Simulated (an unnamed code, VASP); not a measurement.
Two plane-wave programs on TiAlF

INCAR

```
ALGO = Normal ; EDIFF = 1E-7
EDIFFG = -0.04 ; ENCUT = 600
GGA = PE ; IBRION = 2
ISIF = 3 ; ISMEAR = 0
ISPIN = 2 ; LASPH = T
LCHARG = F ; LMAXMIX = 4
LORBIT = 11 ; LREAL = F
LWAVE = F ; MAGMOM = 0.18 0.18 0 0 0 0
NELM = 150 ; NSW = 90
PREC = Accurate ; SIGMA = 0.1
```

KPOINTS

```
k-points
0
Gamma
  6 6 4
```

POSCAR

```
TiAlF
1.0
    3.5580705875      0.0000000000      0.0000000000
    0.0000000000      3.5580705875      0.0000000000
    0.0000000000      0.0000000000      7.2719529117
Ti Al F
2 2 2
Direct
    0.0000000000      0.5000000000      0.7061334212
    0.5000000000      0.0000000000      0.2938665788
    0.5000000000      0.5000000000      0.0000000000
    0.0000000000      0.0000000000      0.0000000000
    0.0000000000      0.5000000000      0.4250557528
    0.5000000000      0.0000000000      0.5749442472
```

Input for the unnamed code:

```yaml
crystal:
  lattice:
    - [3.5580705875, 0.0, 0.0]
    - [0.0, 3.5580705875, 0.0]
    - [0.0, 0.0, 7.2719529117]
  atoms:
    - { symbol: Ti, position: [0.0, 0.5, 0.7061334212], spin: 0.18 }
    - { symbol: Ti, position: [0.5, 0.0, 0.2938665788], spin: 0.18 }
    - { symbol: Al, position: [0.5, 0.5, 0.0] }
    - { symbol: Al, position: [0.0, 0.0, 0.0] }
    - { symbol: F, position: [0.0, 0.5, 0.4250557528] }
    - { symbol: F, position: [0.5, 0.0, 0.5749442472] }
basis:
  ecutwfc: 420
kpoints:
  mp_grid: { grid: [6, 6, 4] }
hamiltonian:
  xc: pbe
scf:
  occupations: { method: gaussian, width: 0.1 }
  lower_state_search: "off"
output:
  forces: true
  stress: true
  eigenvalues: true
  populations: true
magnetization:
  spin_polarized: true
relax:
  adjacent_minimum: "off"
  f_tol: 0.04
  max_steps: 70
  cell: { stress_tol: 0.4 }
```

Change from the starting cell: species swapped into the PrGeRu type (P4/nmm, No. 129).

Alike in both runs: task relaxation of cell and atoms; functional PBE; k mesh 6 × 6 × 4; occupations gaussian, width 0.1 eV; collinear spin.

|  | VASP | unnamed code |
| --- | --- | --- |
| version | VASP 6.6.1 | unnamed code |
| potentials or method | VASP PAW PBE potentials, release 64 (Ti_sv, Al, F) | scalar-relativistic, plane waves, PAW |
| plane-wave cutoff (eV) | 600 | 420 |
| valence electrons in the cell | 44 | 44 |

|  | VASP | unnamed code | unnamed code less VASP |
| --- | --- | --- | --- |
| gap on the k mesh at the Fermi level, each at its own relaxed structure (eV) | none | none | - |
| net moment per atom (μB) | 0.11 | 0.11 | 0.000 |
| size of the moment on the site where the two differ most (μB) | 0.24 | 0.19 | -0.057 |
| relaxed volume (Å³/atom) | 15.34 | 15.34 | -0.002 |
| relaxed length of the cell vector where the two differ most in proportion (Å) | 7.288 | 7.279 | -0.0087 |

Site moments also hang on the region over which each program counts them. A gap of «none» marks a metal or a gap that the smearing closes.

Time and hardware:

|  | unnamed code | VASP |
| --- | --- | --- |
| wall time | 127 s | not given |
| run on | 1 thread | 1 core |
| processor | Intel Xeon at 2.5 GHz (Skylake/Cascade Lake) | Intel Xeon Platinum 8488C (Sapphire Rapids) |
| launch command | `dft run input.yaml --threads 1 --pin off --max-ram 2560MiB --backend cpu --events-out ev --progress --plain --runs-dir out` | `mpirun -np 1 vasp_std > vasp.out` |

Each time is that of a single run on a host shared with other jobs, which can slow it. The unnamed code's time covers its whole relaxation, of 4 steps. The unnamed code was a development build.
